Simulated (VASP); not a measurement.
**CoSi2 (fluorite type): single point with r2SCAN**

Crystal: CoSi2 (fluorite type).

```
Co Si
1.0
     0.00000    2.65720    2.65720
     2.65720    0.00000    2.65720
     2.65720    2.65720    0.00000
Co Si
1 2
Direct
  0.00000 0.00000 0.00000
  0.25000 0.25000 0.25000
  0.75000 0.75000 0.75000
```

```yaml
Program: VASP 6.6.1
Task: single point
Functional: r2SCAN
Potentials_or_basis: VASP PAW PBE potentials, release 64 (Co, Si)
Cutoff: 520 eV
k_mesh: 11 × 11 × 11
Occupations: fermi-dirac, width 0.05 eV
Spin: no spin polarisation
```

```yaml
Pressure: -0.1 GPa
Band_gap_on_the_k_mesh: zero (an odd number of electrons rules out a gap without spin polarisation)
```

Levels at points of the mesh, in eV from the Fermi level:
```csv
k point,band 5,band 6,band 7,band 8,band 9,band 10,band 11,band 12,band 13,band 14
"(0.00, 0.00, 0.00)",-2.10,-2.10,1.50,3.60,3.60,3.60,3.72,3.72,3.72,6.26
```

Run time: 3.3 min on 1 thread of Intel Xeon 8259CL (shared host), peak memory 0.18 GiB.

Caveat: the PAW data sets were made with another functional, which shifts forces and pressure a little; the run has no spin polarisation. Spin polarisation is off, so any magnetic state and its effect on volume and gap are missing.
